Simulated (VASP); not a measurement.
# Mg3O2: single point with PBE

Mg3O2:

```xyz
5
Lattice="3.0504 0.0000 0.0000 -1.5252 2.6418 0.0000 0.0000 0.0000 7.4866" Properties=species:S:1:pos:R:3 pbc="T T T"
Mg    1.5252    0.8806    2.4708
Mg    0.0000    1.7612    5.0158
Mg    0.0000    0.0000    0.0000
O     0.0000    1.7612    1.2180
O     1.5252    0.8806    6.2686
```

```
Program                : VASP 6.6.1
Task                   : single point
Functional             : PBE
Potentials or basis    : VASP PAW PBE potentials, release 64 (Mg, O)
Cutoff                 : 600 eV
k mesh                 : 6 × 6 × 2
Occupations            : gaussian, width 0.1 eV
Spin                   : collinear spin, ferromagnetic start
Starting moments       : [0.0, 0.0, 0.0, 1.0, 1.0] μB
Dipole correction      : no
Further INCAR settings : ALGO = Normal; EDIFF = 1e-06; NBANDS = 21
```

```json
{
  "Pressure": "-0.7 GPa",
  "Largest force": "0.026 eV/Å",
  "Band gap on the k mesh": "zero (filled and empty bands overlap)",
  "Net moment": "0.00 μB per cell",
  "Valence electrons inside the program's atomic spheres": "Mg 0.37, 0.38 (each value once); O 5.06"
}
```

Forces on the atoms (eV/Å):
```
Mg   0.000  0.000  0.026
Mg   0.000  0.000 -0.026
Mg   0.000  0.000  0.000
O    0.000  0.000 -0.023
O    0.000  0.000  0.023
```

Stress tensor (GPa, compression positive):
```
-0.94  0.00  0.00
 0.00 -0.94  0.00
 0.00  0.00 -0.17
```

Levels at points of the mesh, in eV from the Fermi level:
Spin up:
| k point | band 7 | band 8 | band 9 | band 10 | band 11 | band 12 |
| --- | --- | --- | --- | --- | --- | --- |
| (0.00, 0.00, 0.00) | -4.48 | -4.16 | -4.16 | 1.15 | 1.78 | 4.76 |
| (0.50, 0.00, 0.00) | -5.13 | -4.76 | -0.56 | 0.02 | 2.93 | 5.19 |
| (0.00, 0.00, 0.50) | -4.16 | -4.16 | -3.28 | -0.46 | 3.11 | 4.62 |
| (0.50, 0.00, 0.50) | -5.13 | -4.76 | -0.79 | -0.01 | 3.38 | 4.71 |
Spin down:
| k point | band 5 | band 6 | band 7 | band 8 | band 9 | band 10 | band 11 | band 12 | band 13 | band 14 |
| --- | --- | --- | --- | --- | --- | --- | --- | --- | --- | --- |
| (0.00, 0.00, 0.00) | -4.66 | -4.48 | -4.48 | -4.16 | -4.16 | 1.15 | 1.78 | 4.76 | 8.14 | 11.44 |
| (0.50, 0.00, 0.00) | -5.82 | -5.38 | -5.13 | -4.76 | -0.56 | 0.01 | 2.93 | 5.19 | 5.44 | 6.39 |
| (0.00, 0.00, 0.50) | -4.48 | -4.48 | -4.16 | -4.16 | -3.29 | -0.46 | 3.11 | 4.62 | 9.16 | 9.44 |
| (0.50, 0.00, 0.50) | -5.70 | -5.39 | -5.13 | -4.76 | -0.79 | -0.02 | 3.38 | 4.70 | 6.18 | 6.43 |

Wall time 63 s on 1 thread of Intel Xeon 8481C, on a shared host, peak memory 0.22 GiB.

Caveat: the k points lie up to 0.42 Å⁻¹ apart, too coarse for converged energies and pressures of a metal.
